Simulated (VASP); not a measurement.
# CSO in VASP: a series of runs

Runs on CSO. Level: PBE. Tasks: single point, relaxation of the atoms.

All numbers are computed with VASP 6.6.1; they aren't measurements. Logs are shortened: lines on timing, memory, paths and dates and some standing lists are left out, and cuts for length are marked.

## 1. The cell of the first run

The cell holds an amorphous packing of atoms, 24 atoms: a = 9.521 Å, b = 9.521 Å, c = 9.521 Å, α = 90.00°, β = 90.00°, γ = 90.00°.

## 2. Single point, PBE

Input file INCAR:

```
SYSTEM = CSO
PREC = Accurate
ENCUT = 520
EDIFF = 1E-6
ISMEAR = -1
SIGMA = 0.02
LREAL = Auto
LASPH = .TRUE.
NELM = 100
ALGO = Normal
ISIF = 2
LWAVE = .FALSE.
LCHARG = .TRUE.
GGA = PE
LELF = .TRUE.
LVHAR = .TRUE.
NBANDS = 82
```

Input file KPOINTS:

```
regular mesh
0
G
  1 1 1
  0 0 0
```

Input file POSCAR:

```
CSO
1.0
    9.5214660000      0.0000000000      0.0000000000
    0.0000000000      9.5214660000      0.0000000000
    0.0000000000      0.0000000000      9.5214660000
O C S
8 8 8
Direct
    0.5820469844      0.5912523042      0.2219729021
    0.8144406741      0.0605947401      0.3559177197
    0.6902600803      0.8024152064      0.6225465614
    0.0790976108      0.2574730578      0.1626557605
    0.1295767821      0.8961968412      0.2397108133
    0.3240144529      0.3281054071      0.6738957133
    0.2735744683      0.6199436985      0.4693414967
    0.5471460824      0.1145397807      0.8765922458
    0.5256202989      0.4825323160      0.2316310925
    0.7811736887      0.1362489062      0.4466120794
    0.7734074799      0.7960142671      0.7126031854
    0.0374820180      0.2388488492      0.0486739849
    0.1685501005      0.9572910750      0.3388008768
    0.3905450061      0.4082332655      0.7387766553
    0.1566407588      0.5826214179      0.4646701696
    0.5355662032      0.0304956389      0.9654457224
    0.4501394284      0.3369611100      0.2444554332
    0.7363419281      0.2373060893      0.5685029105
    0.8843814212      0.7877134658      0.8337878796
   -0.0182069386      0.2140231476     -0.1040945704
    0.2214162075      1.0390880832      0.4714306579
    0.4792655189      0.5162619975      0.8255769231
    0.0000705855      0.5325639699      0.4587961661
    0.5211110594     -0.0826465351      1.0839278208
```

Potentials or basis: VASP PAW PBE potentials, release 64 (O, C, S).

Started as:

```sh
$ cat potpaw_PBE.64/O/POTCAR potpaw_PBE.64/C/POTCAR potpaw_PBE.64/S/POTCAR > POTCAR
$ mpirun -np 1 vasp_gam > vasp.out
```

OUTCAR:

```text
SYSTEM = CSO
   PREC = Accurate
   ENCUT = 520
   EDIFF = 1E-6
   ISMEAR = -1
   LREAL = Auto
   LASPH = .TRUE.
   NELM = 100
   ISIF = 2
   GGA = PE

 ion  position               nearest neighbor table
   1  0.582  0.591  0.222-   9 1.17
   2  0.814  0.061  0.356-  10 1.17
   3  0.690  0.802  0.623-  11 1.17
   4  0.079  0.257  0.163-  12 1.17
   5  0.130  0.896  0.240-  13 1.17
   6  0.324  0.328  0.674-  14 1.17
   7  0.274  0.620  0.469-  15 1.17
   8  0.547  0.115  0.877-  16 1.17
   9  0.526  0.483  0.232-   1 1.17  17 1.57
  10  0.781  0.136  0.447-   2 1.17  18 1.57
  11  0.773  0.796  0.713-   3 1.17  19 1.57
  12  0.037  0.239  0.049-   4 1.17  20 1.57
  13  0.169  0.957  0.339-   5 1.17  21 1.57
  14  0.391  0.408  0.739-   6 1.17  22 1.57
  15  0.157  0.583  0.465-   7 1.17  23 1.57
  16  0.536  0.030  0.965-   8 1.17  24 1.57
  17  0.450  0.337  0.244-   9 1.57
  18  0.736  0.237  0.569-  10 1.57
  19  0.884  0.788  0.834-  11 1.57
  20  0.982  0.214  0.896-  12 1.57
  21  0.221  0.039  0.471-  13 1.57
  22  0.479  0.516  0.826-  14 1.57
  23  0.000  0.533  0.459-  15 1.57
  24  0.521  0.917  0.084-  16 1.57

  LATTYP: Found a simple cubic cell.
 ALAT       =     9.5214660000

  Lattice vectors:

 A1 = (   9.5214660000,   0.0000000000,   0.0000000000)
 A2 = (   0.0000000000,   9.5214660000,   0.0000000000)
 A3 = (   0.0000000000,   0.0000000000,   9.5214660000)

Analysis of symmetry for initial positions (statically):
=====================================================================
 Subroutine PRICEL returns:
 Original cell was already a primitive cell.

 Routine SETGRP: Setting up the symmetry group for a
 simple cubic supercell.

 Subroutine GETGRP returns: Found  1 space group operations
 (whereof  1 operations were pure point group operations)
 out of a pool of 48 trial point group operations.

The static configuration has the point symmetry C_1 .

Analysis of symmetry for dynamics (positions and initial velocities):
=====================================================================
 Subroutine PRICEL returns:
 Original cell was already a primitive cell.

 Routine SETGRP: Setting up the symmetry group for a
 simple cubic supercell.

 Subroutine GETGRP returns: Found  1 space group operations
 (whereof  1 operations were pure point group operations)
 out of a pool of 48 trial point group operations.

The dynamic configuration has the point symmetry C_1 .

 Subroutine INISYM returns: Found  1 space group operations
 (whereof  1 operations are pure point group operations),
 and found     1 'primitive' translations

----------------------------------------------------------------------------------------

                                     Primitive cell

  volume of cell :     863.2001

  direct lattice vectors                    reciprocal lattice vectors
     9.521466000  0.000000000  0.000000000     0.105025844  0.000000000  0.000000000
     0.000000000  9.521466000  0.000000000     0.000000000  0.105025844  0.000000000
     0.000000000  0.000000000  9.521466000     0.000000000  0.000000000  0.105025844

  length of vectors
     9.521466000  9.521466000  9.521466000     0.105025844  0.105025844  0.105025844

  position of ions in fractional coordinates (direct lattice)
     0.582046984  0.591252304  0.221972902
     0.814440674  0.060594740  0.355917720
     0.690260080  0.802415206  0.622546561
     0.079097611  0.257473058  0.162655761
     0.129576782  0.896196841  0.239710813
     0.324014453  0.328105407  0.673895713
[... 16 lines left out ...]
     0.000070585  0.532563970  0.458796166
     0.521111059  0.917353465  0.083927821

  ion indices of the primitive-cell ions
   primitive index   ion index
                 1           1
                 2           2
                 3           3
                 4           4
                 5           5
                 6           6
[... 16 lines left out ...]
                23          23
                24          24

----------------------------------------------------------------------------------------

 KPOINTS: regular mesh

Automatic generation of k-mesh.
 Grid dimensions read from file:
 generate k-points for:    1    1    1

 Generating k-lattice:

  Cartesian coordinates                     Fractional coordinates (reciprocal lattice)
     0.105025844  0.000000000  0.000000000     1.000000000  0.000000000  0.000000000
     0.000000000  0.105025844  0.000000000     0.000000000  1.000000000  0.000000000
     0.000000000  0.000000000  0.105025844     0.000000000  0.000000000  1.000000000

  Length of vectors
     0.105025844  0.105025844  0.105025844

  Shift w.r.t. Gamma in fractional coordinates (k-lattice)
     0.000000000  0.000000000  0.000000000

 Subroutine IBZKPT returns following result:
 ===========================================

 Found      1 irreducible k-points:

 Following reciprocal coordinates:
            Coordinates               Weight
  0.000000  0.000000  0.000000      1.000000
   k-points           NKPTS =      1   k-points in BZ     NKDIM =      1   number of bands    NBANDS=     82
   number of dos      NEDOS =    301   number of ions     NIONS =     24
   total plane-waves  NPLWV = 373248
   dimension x,y,z NGX =    72 NGY =   72 NGZ =   72
   dimension x,y,z NGXF=   144 NGYF=  144 NGZF=  144
   ions per type =               8   8   8
   NGX,Y,Z   is equivalent  to a cutoff of  12.57, 12.57, 12.57 a.u.
   NGXF,Y,Z  is equivalent  to a cutoff of  25.14, 25.14, 25.14 a.u.
 SYSTEM =  CSO
   PREC   = accura    normal or accurate (medium, high low for compatibility)
   ISTART =      0    job   : 0-new  1-cont  2-samecut
   ICHARG =      2    charge: 1-file 2-atom 10-const
   ISPIN  =      1    spin polarized calculation?
   LNONCOLLINEAR =      F non collinear calculations
   LSORBIT =      F    spin-orbit coupling
   LASPH  =      T    aspherical Exc in radial PAW
   ENCUT  =  520.0 eV  38.22 Ry    6.18 a.u.  17.70 17.70 17.70*2*pi/ulx,y,z
   NELM   =    100;   NELMIN=  2; NELMDL= -5     # of ELM steps
   EDIFF  = 0.1E-05   stopping-criterion for ELM
   LREAL  =      T    real-space projection
   EDIFFG = 0.1E-04   stopping-criterion for IOM
   NSW    =      0    number of steps for IOM
   IBRION =     -1    ionic relax: 0-MD 1-quasi-New 2-CG
   NFREE  =      0    steps in history (QN), initial steepest desc. (CG)
   ISIF   =      2    stress and relaxation
   ISYM   =      2    0-nonsym 1-usesym 2-fastsym
   POTIM  = 0.5000    time-step for ionic-motion
   TEBEG  =    0.0;   TEEND  =   0.0 temperature during run
   PSTRESS=    0.0 pullay stress
   NELECT =     128.0000    total number of electrons
   NUPDOWN=      -1.0000    fix difference up-down
   EMIN   =  10.00;   EMAX   =-10.00  energy-range for DOS
   EFERMI =   0.00;   METHOD = LEGACY
   ISMEAR =    -1;   SIGMA  =   0.02  broadening in eV -4-tet -1-fermi 0-gaus
   EFERMI_NEDOS =   21; number of points for ismear=-14 and -15
   IALGO  =     38    algorithm
   IMIX   =      4    mixing-type and parameters
     AMIX     =   0.40;   BMIX     =  1.00
     AMIX_MAG =   1.60;   BMIX_MAG =  1.00
  volume/ion in A,a.u.               =      35.97       242.72
  Fermi-wavevector in a.u.,A,eV,Ry     =   0.866512  1.637469 10.215828  0.750842
  Thomas-Fermi vector in A             =   1.984911
   LORBIT       =      0    0 simple, 1 ext, 2 COOP (PROOUT), +10 PAW based schemes
   GGA     = PE    functional components
   LHFCALC =     F    Hartree Fock is set to
   AEXX    =    0.0000 exact exchange contribution
   IVDW    =     0    specifies the selected vdW correction
   LEPSILON=     F    determine dielectric tensor
   LRPA    =     F    only Hartree local field effects (RPA)
 non-spin polarized calculation
  energy-cutoff  :      520.00
  volume of cell :      863.20
 maximum number of plane-waves:     11564
 NGX is ok and might be reduce to    70
   NGX = 35   NGY = 35   NGZ = 35

 number of electron     128.0000016 magnetization

 Free energy of the ion-electron system (eV)
  ---------------------------------------------------
  ext. energy  EPLUGINS =         0.00000000
  ---------------------------------------------------
  free energy    TOTEN  =      -159.01417440 eV

  energy without entropy =     -159.01417440  energy(sigma->0) =     -159.01417440

 E-fermi :  -3.5035     XC(G=0):  -5.4066

 val. band max:       -4.0363609761   @ k =   0.0000   0.0000   0.0000
 cond. band min:       0.9879310768   @ k =   0.0000   0.0000   0.0000
 fundamental gap:      5.0242920529
 Fermi energy:        -3.5035254720

 k-point     1 :       0.0000    0.0000    0.0000
  band No.  band energies     occupation
      1     -25.3948      2.00000
      2     -25.3765      2.00000
      3     -25.3590      2.00000
      4     -25.3439      2.00000
      5     -25.3338      2.00000
      6     -25.3321      2.00000
[... 68 lines left out ...]
     75       1.3199      0.00000
     76       1.3351      0.00000
 [bands above 76 left out]

------------------------ aborting loop because EDIFF is reached ----------------------------------------

  FORCE on cell =-STRESS in cart. coord.  units (eV):
  Direction    XX          YY          ZZ          XY          YZ          ZX
  --------------------------------------------------------------------------------------
  -------------------------------------------------------------------------------------
  Total        0.4403208      0.6066575      1.0414639      0.2933291      0.1514593      0.3739535
  in kB        0.8172752      1.1260111      1.9330512      0.5444453      0.2811222      0.6940916
  external PRESSURE =       1.2921125 kB  Pullay stress =       0.0000000 kB

 VOLUME and BASIS-vectors are now :
 -----------------------------------------------------------------------------
  energy-cutoff  :      520.00
  volume of cell :      863.20
      direct lattice vectors                 reciprocal lattice vectors
     9.521466000  0.000000000  0.000000000     0.105025844  0.000000000  0.000000000
     0.000000000  9.521466000  0.000000000     0.000000000  0.105025844  0.000000000
     0.000000000  0.000000000  9.521466000     0.000000000  0.000000000  0.105025844

 POSITION                                       TOTAL-FORCE (eV/Angst)
 -----------------------------------------------------------------------------------
      5.54194      5.62959      2.11351         0.262295      0.497452     -0.049793
      7.75467      0.57695      3.38886         0.169542     -0.364995     -0.454750
      6.57229      7.64017      5.92756        -0.439896      0.043541     -0.493777
      0.75313      2.45152      1.54872         0.229748      0.099536      0.626330
      1.23376      8.53311      2.28240        -0.207223     -0.336066     -0.549039
      3.08509      3.12404      6.41648        -0.361704     -0.438262     -0.345659
[... 16 lines left out ...]
      0.00067      5.07079      4.36841         0.296800      0.101374      0.001145
      4.96174      8.73455      0.79912         0.031810      0.199966     -0.210326
 -----------------------------------------------------------------------------------
    total drift:                                0.008643      0.013102      0.031602

  FREE ENERGIE OF THE ION-ELECTRON SYSTEM (eV)
  ---------------------------------------------------
  free  energy   TOTEN  =      -159.0141744004 eV

  energy  without entropy=     -159.0141744004  energy(sigma->0) =     -159.01417440
```

Run time: 3.7 min. Hardware: 1 thread of AMD EPYC 7R13, shared host; peak memory 0.73 GiB.

What came out:

* Free energy: -159.0142 eV
* Pressure: 0.1 GPa
* Largest force: 0.977 eV/Å
* Band gap on the k mesh: 5.02 eV

Forces on the atoms (eV/Å):
```
O    0.262  0.497 -0.050
O    0.170 -0.365 -0.455
O   -0.440  0.044 -0.494
O    0.230  0.100  0.626
O   -0.207 -0.336 -0.549
O   -0.362 -0.438 -0.346
O    0.598  0.201  0.015
O    0.047  0.443 -0.451
C   -0.391 -0.770  0.069
C   -0.232  0.515  0.633
C    0.636 -0.053  0.687
C   -0.333 -0.141 -0.886
C    0.310  0.472  0.784
C    0.528  0.640  0.516
C   -0.906 -0.293 -0.032
C   -0.079 -0.631  0.663
S    0.118  0.254 -0.014
S    0.061 -0.162 -0.181
S   -0.184  0.013 -0.196
S    0.097  0.047  0.252
S   -0.093 -0.140 -0.233
S   -0.159 -0.197 -0.150
S    0.297  0.101  0.001
S    0.032  0.200 -0.210
```

Levels at points of the mesh, in eV from the valence-band top:
| k point | band 60 | band 61 | band 62 | band 63 | band 64 | band 65 | band 66 | band 67 | band 68 | band 69 |
| --- | --- | --- | --- | --- | --- | --- | --- | --- | --- | --- |
| (0.00, 0.00, 0.00) | -0.09 | -0.05 | -0.04 | -0.03 | 0.00 | 5.02 | 5.07 | 5.11 | 5.14 | 5.18 |

Caveat: the k points lie up to 0.66 Å⁻¹ apart.

## 3. Single point, PBE

Input file INCAR:

```
SYSTEM = CSO
  ALGO = Normal
  EDIFF = 1E-6
  ENCUT = 520
  GGA = PE
  ISIF = 2
  ISMEAR = -1
  LASPH = .TRUE.
  LCHARG = .TRUE.
  LELF = .TRUE.
  LREAL = Auto
  LVHAR = .TRUE.
  LWAVE = .FALSE.
  NBANDS = 82
  NELM = 60
  PREC = Accurate
  SIGMA = 0.02
```

Input file KPOINTS:

```
k-points
0
G
  1 1 1
  0 0 0
```

Input file POSCAR:

```
CSO
1.0
    9.5214660000      0.0000000000      0.0000000000
    0.0000000000      9.5214660000      0.0000000000
    0.0000000000      0.0000000000      9.5214660000
O C S
8 8 8
Direct
    0.6559914198      0.5857921459      0.2805030234
    0.7756578661      0.0799666774      0.3403677543
    0.7122747695      0.7942684456      0.5825468473
    0.0468835366      0.3147729562      0.1389806990
    0.1229327501      0.9284389610      0.2549607382
    0.2799778942      0.3690713174      0.7668882082
    0.2705360708      0.5752685563      0.4947347394
    0.4746222903      0.1648485643      0.9490870418
    0.5837231368      0.4951128324      0.2444896616
    0.7540330449      0.1605530073      0.4324649166
    0.7799849309      0.8094236749      0.6835607038
   -0.0405714834      0.2786965789      0.0589930164
    0.1278794673      0.9541387849      0.3727787297
    0.3687037269      0.4477146691      0.7893952465
    0.1561524244      0.5452206624      0.5220099510
    0.4606118428      0.0482698778      0.9809203751
    0.4747378187      0.3826721641      0.1885739024
    0.6938007235      0.2583425704      0.5522783991
    0.8699605712      0.8177942346      0.8229930139
   -0.1379409431      0.2225812706     -0.0545399206
    0.1318914545      0.9695670814      0.5346445600
    0.4931173414      0.5574456707      0.8060943556
   -0.0107336412      0.5239529291      0.5263790261
    0.4434506199     -0.1057295169      1.0240124788
```

Potentials or basis: VASP PAW PBE potentials, release 64 (O, C, S).

Started as:

```sh
$ cat potpaw_PBE.64/O/POTCAR potpaw_PBE.64/C/POTCAR potpaw_PBE.64/S/POTCAR > POTCAR
$ mpirun -np 1 vasp_gam > vasp.out
```

It took 2.9 min on 1 thread of AMD EPYC 7R13, shared host; peak memory 0.73 GiB.

The run converged. Its results:

| Quantity | Value |
| --- | --- |
| Free energy | -158.3428 eV |
| Pressure | 0.8 GPa |
| Largest force | 3.769 eV/Å |
| Band gap on the k mesh | 4.50 eV |

Forces in eV/Å, atoms in the order of the input:
```
O    1.380  1.217  0.672
O    0.488  0.673  0.575
O   -0.371  0.162 -0.627
O   -0.325  0.200  0.235
O   -0.059 -0.193 -2.850
O   -1.988 -1.725 -0.197
O    2.095  0.126  0.149
O    0.198  1.853 -0.657
C   -2.146 -1.641 -1.023
C   -1.202 -0.377 -0.077
C    0.841 -0.264  1.408
C    1.840  0.333  1.026
C   -0.005 -0.182  2.105
C    2.851  2.429  0.160
C   -3.710  0.003 -0.663
C   -0.028 -0.630  0.190
S    0.750  0.524  0.479
S    0.688 -0.322 -0.475
S   -0.484  0.129 -0.729
S   -1.478 -0.529 -1.249
S    0.076  0.402  0.708
S   -0.822 -0.726  0.077
S    1.586 -0.108  0.382
S   -0.175 -1.357  0.382
```

Stress tensor (GPa, compression positive):
```
0.25 0.52 0.29
0.52 1.02 0.01
0.29 0.01 0.98
```

Levels at points of the mesh, in eV from the valence-band top:
```csv
k point,band 62,band 63,band 64,band 65,band 66,band 67
"(0.00, 0.00, 0.00)",-0.16,-0.08,0.00,4.50,4.65,4.77
```

Caveat: the k points lie up to 0.66 Å⁻¹ apart.

## 4. Single point, PBE

Input file INCAR:

```
PREC = Accurate ; ENCUT = 520
EDIFF = 1E-6 ; ISMEAR = -1
SIGMA = 0.02 ; LREAL = Auto
LASPH = T ; NELM = 80
ALGO = Normal ; ISIF = 2
LWAVE = F ; LCHARG = F
GGA = PE ; NBANDS = 82
```

Input file KPOINTS:

```
regular mesh
0
Gamma
  1 1 1
```

Input file POSCAR:

```
CSO
1.0
    9.5214660000      0.0000000000      0.0000000000
    0.0000000000      9.5214660000      0.0000000000
    0.0000000000      0.0000000000      9.5214660000
O C S
8 8 8
Direct
    0.6575247971      0.6597093347      0.1943293186
    0.7661845350      0.1011398875      0.3337931365
    0.7510608135      0.7289528734      0.5804883408
   -0.0155018145      0.4104094895      0.0753350377
    0.1341915205      0.8405638375      0.2798623657
    0.3308209051      0.3895513569      0.7650922663
    0.2794002520      0.5699647512      0.4678376208
    0.5184915852      0.1393692946      0.9411575906
    0.6015460224      0.5519423164      0.2025318370
    0.7630652675      0.1706564934      0.4335781906
    0.7768236530      0.7748911775      0.6935696667
   -0.0969388537      0.3362507412      0.0117208842
    0.1225441544      0.8699185609      0.4001904749
    0.4072797193      0.4784242258      0.7852152179
    0.1767584950      0.5258959072      0.5105831392
    0.4734039905      0.0337553062      0.9942376521
    0.5065816545      0.4172256667      0.2051154728
    0.7361471437      0.2594978546      0.5717922009
    0.8096232240      0.8190965551      0.8456155806
   -0.1922813147      0.2325482231     -0.0774775649
    0.1042066421      0.8908502115      0.5645874280
    0.5107511805      0.6100951261      0.7938063319
    0.0146826130      0.4846732635      0.5343399850
    0.4142849431     -0.1019485865      1.0673986548
```

Started as:

```sh
$ cat potpaw_PBE.64/O/POTCAR potpaw_PBE.64/C/POTCAR potpaw_PBE.64/S/POTCAR > POTCAR
$ mpirun -np 1 vasp_gam > vasp.out
```

Wall time 2.8 min (1 thread of AMD EPYC 7R13, shared host); peak memory 0.72 GiB.

Results (log left out):

| Property | Result |
| --- | --- |
| Free energy | -157.9791 eV |
| Pressure | -0.1 GPa |
| Largest force | 5.849 eV/Å |
| Band gap on the k mesh | 4.46 eV |

Forces in eV/Å, atoms in the order of the input:
```
O    1.174  1.254  0.044
O    0.528 -0.827 -1.386
O    0.213  0.714  0.805
O   -2.122 -1.590 -1.346
O   -0.051  0.551  0.865
O   -2.868 -3.572 -0.373
O    3.832  1.059 -0.732
O   -1.040 -2.063  0.884
C   -1.599 -1.343 -0.131
C   -1.012  1.205  2.128
C   -0.315 -1.106 -1.744
C    1.586  0.652  0.519
C   -0.159 -0.621  0.349
C    3.598  4.607  0.201
C   -5.520 -1.171  0.387
C    0.480  1.292 -0.480
S    0.455  0.067  0.111
S    0.370 -0.443 -0.837
S    0.245  0.524  0.872
S    0.831  1.030  0.933
S    0.215  0.215 -1.228
S   -0.891 -1.212  0.306
S    1.766  0.052  0.276
S    0.284  0.721 -0.425
```

Stress tensor (GPa, compression positive):
```
 0.34  0.12 -0.30
 0.12 -0.08 -0.11
-0.30 -0.11 -0.64
```

Levels at points of the mesh, in eV from the valence-band top:
```csv
k point,band 62,band 63,band 64,band 65,band 66,band 67
"(0.00, 0.00, 0.00)",-0.16,-0.09,0.00,4.46,4.53,4.60
```

Caveat: the k points lie up to 0.66 Å⁻¹ apart.

(Part 1 of 2 ends here.)
